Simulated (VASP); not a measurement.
# Cu (Fm-3m) in VASP: single point with PBEsol

Aim: the single point of Cu with PBEsol.

Program: VASP 6.6.1. These are calculated values, not measurements. Logs are shortened: lines on timing, memory, paths and dates and some standing lists are left out, and cuts for length are marked.

### 1 The cell of the first run

The structure is cubic, space group Fm-3m (No. 225). Conventional cell: a = 6.477 Å, b = 6.477 Å, c = 6.477 Å, α = 90.00°, β = 90.00°, γ = 90.00°.

### 2 Single point, PBEsol

File INCAR:

```
PREC     = Accurate       # precision mode
ENCUT    = 600            # plane-wave cutoff, eV
EDIFF    = 1E-6           # SCF threshold, eV
ISMEAR   = 1              # smearing method
SIGMA    = 0.1            # smearing width, eV
LREAL    = F              # projectors in reciprocal space
LASPH    = T              # aspherical terms in the spheres
NELM     = 120            # most SCF steps
ALGO     = Normal         # electronic algorithm
ISIF     = 2              # what is computed and relaxed
LWAVE    = F              # write WAVECAR
LCHARG   = T              # write CHGCAR
GGA      = PS             # functional
LELF     = T              # ELF
LVHAR    = T            
NBANDS   = 12             # bands
GGA_COMPAT= F
```

File KPOINTS:

```
Automatic mesh
0
Gamma
  6 6 6
```

File POSCAR:

```
Cu
1.0
    0.0000000000      3.2385060000      3.2385060000
    3.2385060000      0.0000000000      3.2385060000
    3.2385060000      3.2385060000      0.0000000000
Cu
1
Direct
    0.0000000000      0.0000000000      0.0000000000
```

Potentials or basis: VASP PAW PBE potentials, release 64 (Cu).

The run is started by

```sh
$ cat potpaw_PBE.64/Cu/POTCAR > POTCAR
$ mpirun -np 1 vasp_std > vasp.out
```

OUTCAR:

```text
PREC = Accurate
   ENCUT = 600
   EDIFF = 1E-6
   ISMEAR = 1
   LREAL = F
   LASPH = T
   NELM = 120
   ISIF = 2
   GGA = PS

 ion  position               nearest neighbor table
   1  0.000  0.000  0.000-

  LATTYP: Found a face centered cubic cell.
 ALAT       =     6.4770120000

  Lattice vectors:

 A1 = (   0.0000000000,   3.2385060000,   3.2385060000)
 A2 = (   3.2385060000,   0.0000000000,   3.2385060000)
 A3 = (   3.2385060000,   3.2385060000,   0.0000000000)

Analysis of symmetry for initial positions (statically):
=====================================================================
 Subroutine PRICEL returns:
 Original cell was already a primitive cell.

 Routine SETGRP: Setting up the symmetry group for a
 face centered cubic supercell.

 Subroutine GETGRP returns: Found 48 space group operations
 (whereof 48 operations were pure point group operations)
 out of a pool of 48 trial point group operations.

The static configuration has the point symmetry O_h .

Analysis of symmetry for dynamics (positions and initial velocities):
=====================================================================
 Subroutine PRICEL returns:
 Original cell was already a primitive cell.

 Routine SETGRP: Setting up the symmetry group for a
 face centered cubic supercell.

 Subroutine GETGRP returns: Found 48 space group operations
 (whereof 48 operations were pure point group operations)
 out of a pool of 48 trial point group operations.

The dynamic configuration has the point symmetry O_h .

 Subroutine INISYM returns: Found 48 space group operations
 (whereof 48 operations are pure point group operations),
 and found     1 'primitive' translations

----------------------------------------------------------------------------------------

                                     Primitive cell

  volume of cell :      67.9304

  direct lattice vectors                    reciprocal lattice vectors
     0.000000000  3.238506000  3.238506000    -0.154392180  0.154392180  0.154392180
     3.238506000  0.000000000  3.238506000     0.154392180 -0.154392180  0.154392180
     3.238506000  3.238506000  0.000000000     0.154392180  0.154392180 -0.154392180

  length of vectors
     4.579939107  4.579939107  4.579939107     0.267415099  0.267415099  0.267415099

  position of ions in fractional coordinates (direct lattice)
     0.000000000  0.000000000  0.000000000

  ion indices of the primitive-cell ions
   primitive index   ion index
                 1           1

----------------------------------------------------------------------------------------

 KPOINTS: Automatic mesh

Automatic generation of k-mesh.
 Grid dimensions read from file:
 generate k-points for:    6    6    6

 Generating k-lattice:

  Cartesian coordinates                     Fractional coordinates (reciprocal lattice)
    -0.025732030  0.025732030  0.025732030     0.166666667  0.000000000  0.000000000
     0.025732030 -0.025732030  0.025732030     0.000000000  0.166666667  0.000000000
     0.025732030  0.025732030 -0.025732030     0.000000000  0.000000000  0.166666667

  Length of vectors
     0.044569183  0.044569183  0.044569183

  Shift w.r.t. Gamma in fractional coordinates (k-lattice)
     0.000000000  0.000000000  0.000000000

 Subroutine IBZKPT returns following result:
 ===========================================

 Found     16 irreducible k-points:

 Following reciprocal coordinates:
            Coordinates               Weight
  0.000000  0.000000  0.000000      1.000000
  0.166667  0.000000  0.000000      8.000000
  0.333333  0.000000  0.000000      8.000000
  0.500000  0.000000  0.000000      4.000000
  0.166667  0.166667  0.000000      6.000000
  0.333333  0.166667  0.000000     24.000000
[... 8 lines left out ...]
 -0.333333  0.333333  0.166667     24.000000
 -0.333333  0.500000  0.166667     12.000000
   k-points           NKPTS =     16   k-points in BZ     NKDIM =     16   number of bands    NBANDS=     12
   number of dos      NEDOS =    301   number of ions     NIONS =      1
   total plane-waves  NPLWV =  64000
   dimension x,y,z NGX =    40 NGY =   40 NGZ =   40
   dimension x,y,z NGXF=    80 NGYF=   80 NGZF=   80
   ions per type =               1
   NGX,Y,Z   is equivalent  to a cutoff of  14.52, 14.52, 14.52 a.u.
   NGXF,Y,Z  is equivalent  to a cutoff of  29.04, 29.04, 29.04 a.u.
 SYSTEM =  unknown system
   PREC   = accura    normal or accurate (medium, high low for compatibility)
   ISTART =      0    job   : 0-new  1-cont  2-samecut
   ICHARG =      2    charge: 1-file 2-atom 10-const
   ISPIN  =      1    spin polarized calculation?
   LNONCOLLINEAR =      F non collinear calculations
   LSORBIT =      F    spin-orbit coupling
   LASPH  =      T    aspherical Exc in radial PAW
   ENCUT  =  600.0 eV  44.10 Ry    6.64 a.u.   9.15  9.15  9.15*2*pi/ulx,y,z
   NELM   =    120;   NELMIN=  2; NELMDL= -5     # of ELM steps
   EDIFF  = 0.1E-05   stopping-criterion for ELM
   LREAL  =      F    real-space projection
   EDIFFG = 0.1E-04   stopping-criterion for IOM
   NSW    =      0    number of steps for IOM
   IBRION =     -1    ionic relax: 0-MD 1-quasi-New 2-CG
   NFREE  =      0    steps in history (QN), initial steepest desc. (CG)
   ISIF   =      2    stress and relaxation
   ISYM   =      2    0-nonsym 1-usesym 2-fastsym
   POTIM  = 0.5000    time-step for ionic-motion
   TEBEG  =    0.0;   TEEND  =   0.0 temperature during run
   PSTRESS=    0.0 pullay stress
   NELECT =      11.0000    total number of electrons
   NUPDOWN=      -1.0000    fix difference up-down
   EMIN   =  10.00;   EMAX   =-10.00  energy-range for DOS
   EFERMI =   0.00;   METHOD = LEGACY
   ISMEAR =     1;   SIGMA  =   0.10  broadening in eV -4-tet -1-fermi 0-gaus
   EFERMI_NEDOS =   21; number of points for ismear=-14 and -15
   IALGO  =     38    algorithm
   IMIX   =      4    mixing-type and parameters
     AMIX     =   0.40;   BMIX     =  1.00
     AMIX_MAG =   1.60;   BMIX_MAG =  1.00
  volume/ion in A,a.u.               =      67.93       458.42
  Fermi-wavevector in a.u.,A,eV,Ry     =   0.892314  1.686229 10.833288  0.796224
  Thomas-Fermi vector in A             =   2.014247
   LORBIT       =      0    0 simple, 1 ext, 2 COOP (PROOUT), +10 PAW based schemes
   GGA     = PS    functional components
   LHFCALC =     F    Hartree Fock is set to
   AEXX    =    0.0000 exact exchange contribution
   IVDW    =     0    specifies the selected vdW correction
   LEPSILON=     F    determine dielectric tensor
   LRPA    =     F    only Hartree local field effects (RPA)
 non-spin polarized calculation
 Methfessel and Paxton  Order N= 1 SIGMA  =   0.10
  energy-cutoff  :      600.00
  volume of cell :       67.93
 maximum number of plane-waves:      2285
 NGX is ok and might be reduce to    40
   NGX = 19   NGY = 19   NGZ = 19

 number of electron      11.0000008 magnetization

 Free energy of the ion-electron system (eV)
  ---------------------------------------------------
  ext. energy  EPLUGINS =         0.00000000
  ---------------------------------------------------
  free energy    TOTEN  =        -0.64791977 eV

  energy without entropy =       -0.64871654  energy(sigma->0) =       -0.64818536

 E-fermi :  -2.5145     XC(G=0):  -5.4642

 val. band max:       -2.5513958480   @ k =   0.5000   0.3333   0.1667
 cond. band min:      -2.3984259575   @ k =   0.5000   0.0000   0.0000
 fundamental gap:      0.1529698905
 Fermi energy:        -2.5144912385

 k-point     1 :       0.0000    0.0000    0.0000
  band No.  band energies     occupation
      1      -4.2757      2.00000
      2      -3.2895      2.00000
      3      -3.2895      2.00000
      4      -3.2895      2.00000
      5      -3.2493      2.00000
      6      -3.2493      2.00000
      7       5.2086      0.00000
      8       5.2086      0.00000
      9       5.2086      0.00000
     10       6.6418      0.00000
     11       8.4200      0.00000
     12       8.4200      0.00000

 k-point     2 :       0.1667    0.0000    0.0000
  band No.  band energies     occupation
      1      -4.0088      2.00000
      2      -3.2901      2.00000
      3      -3.2818      2.00000
      4      -3.2818      2.00000
      5      -3.2492      2.00000
      6      -3.2492      2.00000
      7       3.2237      0.00000
      8       4.9656      0.00000
      9       4.9656      0.00000
     10       6.8251      0.00000
     11       8.5077      0.00000
     12       8.7873      0.00000

 k-point     3 :       0.3333    0.0000    0.0000
  band No.  band energies     occupation
      1      -3.4536      2.00000
      2      -3.2833      2.00000
      3      -3.2833      2.00000
      4      -3.2317      2.00000
      5      -3.2317      2.00000
      6      -3.0825      2.00000
      7       0.8730      0.00000
      8       4.6204      0.00000
      9       4.6204      0.00000
     10       6.3259      0.00000
     11       8.1239      0.00000
     12       8.1239      0.00000
[... 166 lines left out ...]
 k-point    15 :      -0.3333    0.3333    0.1667
  band No.  band energies     occupation
      1      -3.3089      2.00000
      2      -3.3037      2.00000
      3      -3.2711      2.00000
      4      -3.2489      2.00000
      5      -3.2197      2.00000
      6      -1.9732     -0.00000
      7       0.3859      0.00000
      8       1.7111      0.00000
      9       2.7565      0.00000
     10       6.7429      0.00000
     11       7.8147      0.00000
     12       9.4900      0.00000

 k-point    16 :      -0.3333    0.5000    0.1667
  band No.  band energies     occupation
      1      -3.3225      2.00000
      2      -3.3194      2.00000
      3      -3.2523      2.00000
      4      -3.2366      2.00000
      5      -3.2112      2.00000
      6      -1.7490     -0.00000
      7       0.5517      0.00000
      8       1.7304      0.00000
      9       1.9867      0.00000
     10       6.1997      0.00000
     11       7.0667      0.00000
     12      10.0272      0.00000

------------------------ aborting loop because EDIFF is reached ----------------------------------------

  FORCE on cell =-STRESS in cart. coord.  units (eV):
  Direction    XX          YY          ZZ          XY          YZ          ZX
  --------------------------------------------------------------------------------------
  -------------------------------------------------------------------------------------
  Total       -1.1489223     -1.1489223     -1.1489223      0.0000000     -0.0000000      0.0000000
  in kB      -27.0979922    -27.0979922    -27.0979922      0.0000000     -0.0000000      0.0000000
  external PRESSURE =     -27.0979922 kB  Pullay stress =       0.0000000 kB

 VOLUME and BASIS-vectors are now :
 -----------------------------------------------------------------------------
  energy-cutoff  :      600.00
  volume of cell :       67.93
      direct lattice vectors                 reciprocal lattice vectors
     0.000000000  3.238506000  3.238506000    -0.154392180  0.154392180  0.154392180
     3.238506000  0.000000000  3.238506000     0.154392180 -0.154392180  0.154392180
     3.238506000  3.238506000  0.000000000     0.154392180  0.154392180 -0.154392180

 POSITION                                       TOTAL-FORCE (eV/Angst)
 -----------------------------------------------------------------------------------
      0.00000      0.00000      0.00000         0.000000      0.000000      0.000000
 -----------------------------------------------------------------------------------
    total drift:                               -0.000000     -0.000000     -0.000000

  FREE ENERGIE OF THE ION-ELECTRON SYSTEM (eV)
  ---------------------------------------------------
  free  energy   TOTEN  =        -0.6479197662 eV

  energy  without entropy=       -0.6487165383  energy(sigma->0) =       -0.64818536
```

It took 15 s on 1 thread of Intel Xeon 8259CL, shared host; peak memory 0.23 GiB.

Results:

| Property | Result |
| --- | --- |
| Free energy | -0.6479 eV |
| Pressure | -2.7 GPa |
| Band gap on the k mesh | zero (an odd number of electrons rules out a gap without spin polarisation) |

Caveat: the PAW data sets were made with another functional, which shifts forces and pressure a little.

The gap in the log of VASP goes by the Fermi energy; the results here count the filled bands.